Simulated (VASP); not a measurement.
# As in VASP: single point with PBE+D3(BJ)

Aim: the single point of As with PBE+D3(BJ).

Everything below comes from runs of VASP 6.6.1. Logs are shortened: lines on timing, memory, paths and dates and some standing lists are left out, and cuts for length are marked.

## (1) The cell of the first run

The cell holds a slab with vacuum, 6 atoms: a = 6.185 Å, b = 6.185 Å, c = 25.957 Å, α = 90.00°, β = 90.00°, γ = 120.00°.

## (2) Single point, PBE+D3(BJ)

File INCAR:

```
PREC     = Accurate       # precision mode
ENCUT    = 400            # plane-wave cutoff, eV
EDIFF    = 1E-6           # SCF threshold, eV
ISMEAR   = 0              # smearing method
SIGMA    = 0.04           # smearing width, eV
LREAL    = F              # projectors in reciprocal space
LASPH    = T              # aspherical terms in the spheres
NELM     = 120            # most SCF steps
ALGO     = Normal         # electronic algorithm
ISIF     = 2              # what is computed and relaxed
LWAVE    = F              # write WAVECAR
LCHARG   = T              # write CHGCAR
LDIPOL   = T            
IDIPOL   = 3            
DIPOL    = 0.5 0.5 0.692
GGA      = PE             # functional
IVDW     = 12             # dispersion correction
LELF     = T              # ELF
LVHAR    = T            
LVACPOTAV= T            
NBANDS   = 24             # bands
GGA_COMPAT= F            
NELMDL   = -8
```

File KPOINTS:

```
regular mesh
0
Gamma
  6 6 1
```

File POSCAR:

```
As
1.0
   -0.0000000286      6.1849723967      0.0000000000
   -5.3563432029     -3.0924862231      0.0000000000
    0.0000000000      0.0000000000     25.9574957215
As
6
Direct
    0.3333333333      0.1666666667      0.6615633936
    0.0000000000      0.5000000000      0.6627199987
    0.6666666667      0.8333333333      0.6675721301
    0.0128205073      0.8352934359      0.7196275184
    0.6647065641      0.1775270714      0.7196275184
    0.3224729286      0.4871794927      0.7196275184
```

Potentials or basis: VASP PAW PBE potentials, release 64 (As).

Launch:

```
$ cat potpaw_PBE.64/As/POTCAR > POTCAR
$ mpirun -np 1 vasp_std > vasp.out
```

OUTCAR:

```text
PREC = Accurate
   ENCUT = 400
   EDIFF = 1E-6
   ISMEAR = 0
   LREAL = F
   LASPH = T
   NELM = 120
   ISIF = 2
   GGA = PE
   IVDW = 12
   NELMDL = -8
 IVDW          = 12

 ion  position               nearest neighbor table
   1  0.333  0.167  0.662-   6 2.52   4 2.52   5 2.52
   2  0.000  0.500  0.663-   4 2.51   5 2.51   6 2.51
   3  0.667  0.833  0.668-   4 2.53   6 2.53   5 2.53
   4  0.013  0.835  0.720-   2 2.51   1 2.52   3 2.53
   5  0.665  0.178  0.720-   2 2.51   1 2.52   3 2.53
   6  0.322  0.487  0.720-   2 2.51   1 2.52   3 2.53

  LATTYP: Found a hexagonal cell.
 ALAT       =     6.1849723967
 C/A-ratio  =     4.1968652496

  Lattice vectors:

 A1 = (  -0.0000000286,   6.1849723967,   0.0000000000)
 A2 = (  -5.3563432029,  -3.0924862231,   0.0000000000)
 A3 = (   0.0000000000,   0.0000000000,  25.9574957215)

Analysis of symmetry for initial positions (statically):
=====================================================================
 Subroutine PRICEL returns:
 Original cell was already a primitive cell.

 Routine SETGRP: Setting up the symmetry group for a
 hexagonal supercell.

 Subroutine GETGRP returns: Found  3 space group operations
 (whereof  1 operations were pure point group operations)
 out of a pool of 24 trial point group operations.

The static configuration has the point symmetry C_1 .
 The point group associated with its full space group is C_3 .

Analysis of symmetry for dynamics (positions and initial velocities):
=====================================================================
 Subroutine PRICEL returns:
 Original cell was already a primitive cell.

 Routine SETGRP: Setting up the symmetry group for a
 hexagonal supercell.

 Subroutine GETGRP returns: Found  3 space group operations
 (whereof  1 operations were pure point group operations)
 out of a pool of 24 trial point group operations.

The dynamic configuration has the point symmetry C_1 .
 The point group associated with its full space group is C_3 .

 Subroutine INISYM returns: Found  3 space group operations
 (whereof  1 operations are pure point group operations),
 and found     1 'primitive' translations

----------------------------------------------------------------------------------------

                                     Primitive cell

  volume of cell :     859.9416

  direct lattice vectors                    reciprocal lattice vectors
    -0.000000029  6.184972397  0.000000000    -0.093347268  0.161682209  0.000000000
    -5.356343203 -3.092486223  0.000000000    -0.186694534 -0.000000001  0.000000000
     0.000000000  0.000000000 25.957495721     0.000000000  0.000000000  0.038524518

  length of vectors
     6.184972397  6.184972397 25.957495721     0.186694534  0.186694534  0.038524518

  position of ions in fractional coordinates (direct lattice)
     0.333333333  0.166666667  0.661563394
     1.000000000  0.500000000  0.662719999
     0.666666667  0.833333333  0.667572130
     0.012820507  0.835293436  0.719627518
     0.664706564  0.177527071  0.719627518
     0.322472929  0.487179493  0.719627518

  ion indices of the primitive-cell ions
   primitive index   ion index
                 1           1
                 2           2
                 3           3
                 4           4
                 5           5
                 6           6

----------------------------------------------------------------------------------------

 KPOINTS: regular mesh

Automatic generation of k-mesh.
 Grid dimensions read from file:
 generate k-points for:    6    6    1

 Generating k-lattice:

  Cartesian coordinates                     Fractional coordinates (reciprocal lattice)
    -0.015557878  0.026947035  0.000000000     0.166666667 -0.000000000  0.000000000
    -0.031115756 -0.000000000  0.000000000     0.000000000  0.166666667  0.000000000
     0.000000000  0.000000000  0.038524518     0.000000000  0.000000000  1.000000000

  Length of vectors
     0.031115756  0.031115756  0.038524518

  Shift w.r.t. Gamma in fractional coordinates (k-lattice)
     0.000000000  0.000000000  0.000000000

 Subroutine IBZKPT returns following result:
 ===========================================

 Found      8 irreducible k-points:

 Following reciprocal coordinates:
            Coordinates               Weight
  0.000000  0.000000  0.000000      1.000000
  0.166667 -0.000000  0.000000      6.000000
  0.333333 -0.000000  0.000000      6.000000
  0.500000 -0.000000  0.000000      3.000000
  0.166667  0.166667  0.000000      6.000000
  0.333333  0.166667  0.000000      6.000000
 -0.333333  0.500000  0.000000      6.000000
  0.333333  0.333333  0.000000      2.000000
   k-points           NKPTS =      8   k-points in BZ     NKDIM =      8   number of bands    NBANDS=     24
   number of dos      NEDOS =    301   number of ions     NIONS =      6
   total plane-waves  NPLWV = 288000
   dimension x,y,z NGX =    40 NGY =   40 NGZ =  180
   dimension x,y,z NGXF=    80 NGYF=   80 NGZF=  360
   ions per type =               6
   NGX,Y,Z   is equivalent  to a cutoff of  10.75, 10.75, 11.53 a.u.
   NGXF,Y,Z  is equivalent  to a cutoff of  21.50, 21.50, 23.06 a.u.
 SYSTEM =  unknown system
   PREC   = accura    normal or accurate (medium, high low for compatibility)
   ISTART =      0    job   : 0-new  1-cont  2-samecut
   ICHARG =      2    charge: 1-file 2-atom 10-const
   ISPIN  =      1    spin polarized calculation?
   LNONCOLLINEAR =      F non collinear calculations
   LSORBIT =      F    spin-orbit coupling
   LASPH  =      T    aspherical Exc in radial PAW
   ENCUT  =  400.0 eV  29.40 Ry    5.42 a.u.  10.09 10.09 42.33*2*pi/ulx,y,z
   NELM   =    120;   NELMIN=  2; NELMDL= -8     # of ELM steps
   EDIFF  = 0.1E-05   stopping-criterion for ELM
   LREAL  =      F    real-space projection
   EDIFFG = 0.1E-04   stopping-criterion for IOM
   NSW    =      0    number of steps for IOM
   IBRION =     -1    ionic relax: 0-MD 1-quasi-New 2-CG
   NFREE  =      0    steps in history (QN), initial steepest desc. (CG)
   ISIF   =      2    stress and relaxation
   ISYM   =      2    0-nonsym 1-usesym 2-fastsym
   POTIM  = 0.5000    time-step for ionic-motion
   TEBEG  =    0.0;   TEEND  =   0.0 temperature during run
   PSTRESS=    0.0 pullay stress
   NELECT =      30.0000    total number of electrons
   NUPDOWN=      -1.0000    fix difference up-down
   EMIN   =  10.00;   EMAX   =-10.00  energy-range for DOS
   EFERMI =   0.00;   METHOD = LEGACY
   ISMEAR =     0;   SIGMA  =   0.04  broadening in eV -4-tet -1-fermi 0-gaus
   EFERMI_NEDOS =   21; number of points for ismear=-14 and -15
   IALGO  =     38    algorithm
   IMIX   =      4    mixing-type and parameters
     AMIX     =   0.40;   BMIX     =  1.00
     AMIX_MAG =   1.60;   BMIX_MAG =  1.00
  volume/ion in A,a.u.               =     143.32       967.20
  Fermi-wavevector in a.u.,A,eV,Ry     =   0.534924  1.010860  3.893224  0.286144
  Thomas-Fermi vector in A             =   1.559553
   LORBIT       =      0    0 simple, 1 ext, 2 COOP (PROOUT), +10 PAW based schemes
   GGA     = PE    functional components
   LHFCALC =     F    Hartree Fock is set to
   AEXX    =    0.0000 exact exchange contribution
   IVDW    =    12    specifies the selected vdW correction
   LEPSILON=     F    determine dielectric tensor
   LRPA    =     F    only Hartree local field effects (RPA)
 non-spin polarized calculation
 Gauss-broadening in eV      SIGMA  =   0.04
  energy-cutoff  :      400.00
  volume of cell :      859.94
 maximum number of plane-waves:     15642
   NGX = 21   NGY = 21   NGZ = 85

 dipolmoment           0.000000      0.000000      0.000051 electrons x Angstroem

 number of electron      30.0000005 magnetization

 dipolmoment           0.000000      0.000000     -0.000075 electrons x Angstroem

 Free energy of the ion-electron system (eV)
  ---------------------------------------------------
  ext. energy  EPLUGINS =         0.00000000
  ---------------------------------------------------
  free energy    TOTEN  =       -27.93332190 eV

  energy without entropy =      -27.93332190  energy(sigma->0) =      -27.93332190

 E-fermi :  -3.3370     XC(G=0):  -2.0409

 val. band max:       -3.5506725895   @ k =   0.0000   0.0000   0.0000
 cond. band min:      -2.2299043413   @ k =   0.3333   0.3333   0.0000
 fundamental gap:      1.3207682481
 Fermi energy:        -3.3369854834

 k-point     1 :       0.0000    0.0000    0.0000
  band No.  band energies     occupation
      1     -17.2499      2.00000
      2     -13.6913      2.00000
      3     -13.6484      2.00000
      4     -13.6484      2.00000
      5     -13.6112      2.00000
      6     -11.1793      2.00000
[... 16 lines left out ...]
     23       0.5960      0.00000
     24       0.7239      0.00000

 k-point     2 :       0.1667   -0.0000    0.0000
  band No.  band energies     occupation
      1     -17.1249      2.00000
      2     -14.4787      2.00000
      3     -14.2514      2.00000
      4     -13.1123      2.00000
      5     -12.8614      2.00000
      6     -11.1501      2.00000
[... 16 lines left out ...]
     23       0.4408      0.00000
     24       0.9448      0.00000

 k-point     3 :       0.3333   -0.0000    0.0000
  band No.  band energies     occupation
      1     -16.7551      2.00000
      2     -15.3651      2.00000
      3     -14.6315      2.00000
      4     -12.8984      2.00000
      5     -12.0172      2.00000
      6     -11.1355      2.00000
[... 16 lines left out ...]
     23       0.7910      0.00000
     24       1.0430      0.00000
[... 82 lines left out ...]
 k-point     7 :      -0.3333    0.5000    0.0000
  band No.  band energies     occupation
      1     -16.3960      2.00000
      2     -15.7008      2.00000
      3     -15.1130      2.00000
      4     -12.4309      2.00000
      5     -11.7638      2.00000
      6     -11.2523      2.00000
[... 16 lines left out ...]
     23       0.5475      0.00000
     24       0.7627      0.00000

 k-point     8 :       0.3333    0.3333    0.0000
  band No.  band energies     occupation
      1     -15.8768      2.00000
      2     -15.8632      2.00000
      3     -15.7113      2.00000
      4     -11.7328      2.00000
      5     -11.7059      2.00000
      6     -11.6698      2.00000
[... 16 lines left out ...]
     23       0.7619      0.00000
     24       0.7783      0.00000

------------------------ aborting loop because EDIFF is reached ----------------------------------------

 vacuum level on the upper side and lower side of the slab       (xc-potential included)        -0.116        -0.115

 Edisp (eV)   -1.26662

 E8    (eV) :    -0.5746

  FORCE on cell =-STRESS in cart. coord.  units (eV):
  Direction    XX          YY          ZZ          XY          YZ          ZX
  --------------------------------------------------------------------------------------
  -------------------------------------------------------------------------------------
  Total      -0.72047    -0.72047    -2.35872    -0.00000    -0.00000     0.00000
  in kB      -1.34233    -1.34233    -4.39459    -0.00000    -0.00000     0.00000
  external pressure =       -2.36 kB  Pullay stress =        0.00 kB

 VOLUME and BASIS-vectors are now :
 -----------------------------------------------------------------------------
  energy-cutoff  :      400.00
  volume of cell :      859.94
      direct lattice vectors                 reciprocal lattice vectors
    -0.000000029  6.184972397  0.000000000    -0.093347268  0.161682209  0.000000000
    -5.356343203 -3.092486223  0.000000000    -0.186694534 -0.000000001  0.000000000
     0.000000000  0.000000000 25.957495721     0.000000000  0.000000000  0.038524518

 POSITION                                       TOTAL-FORCE (eV/Angst)
 -----------------------------------------------------------------------------------
     -0.89272      1.54624     17.17253         0.000000     -0.000000      0.632582
     -2.67817     -1.54624     17.20255         0.000000     -0.000000      0.544861
     -4.46362      1.54624     17.32850         0.000000     -0.000000      0.427840
     -4.47412     -2.50384     18.67973         0.004405     -0.158692     -0.535094
     -0.95090      3.56219     18.67973         0.135229      0.083161     -0.535094
     -2.60950      0.48789     18.67973        -0.139634      0.075531     -0.535094
 -----------------------------------------------------------------------------------
    total drift:                               -0.000000     -0.000000     -0.000188

  FREE ENERGIE OF THE ION-ELECTRON SYSTEM (eV)
  ---------------------------------------------------
  free  energy   TOTEN  =       -29.1999418923 eV

  energy  without entropy=      -29.1999418923  energy(sigma->0) =      -29.19994189

 vacuum level on the upper side and lower side of the slab         1.461         1.461
```

Run time: 7.7 min. Hardware: 1 thread of Intel Xeon (Emerald Rapids), shared host; peak memory 0.62 GiB.

What came out:

* Free energy: -29.1999 eV
* Largest force: 0.633 eV/Å
* Band gap on the k mesh: 1.32 eV
* Dispersion energy per atom: -0.211 eV
* Ionisation potential of the upper face: 5.01 eV

Forces in eV/Å, atoms in the order of the input:
```
As   0.000  0.000  0.633
As   0.000  0.000  0.545
As   0.000  0.000  0.428
As   0.004 -0.159 -0.535
As   0.135  0.083 -0.535
As  -0.140  0.076 -0.535
```

Levels at points of the mesh, in eV from the valence-band top:
| k point | band 12 | band 13 | band 14 | band 15 | band 16 | band 17 | band 18 | band 19 |
| --- | --- | --- | --- | --- | --- | --- | --- | --- |
| (0.00, 0.00, 0.00) | -2.12 | -1.03 | 0.00 | 0.00 | 1.56 | 1.56 | 1.94 | 3.35 |
| (0.50, 0.00, 0.00) | -1.95 | -1.93 | -0.90 | -0.68 | 1.79 | 2.42 | 2.49 | 2.67 |
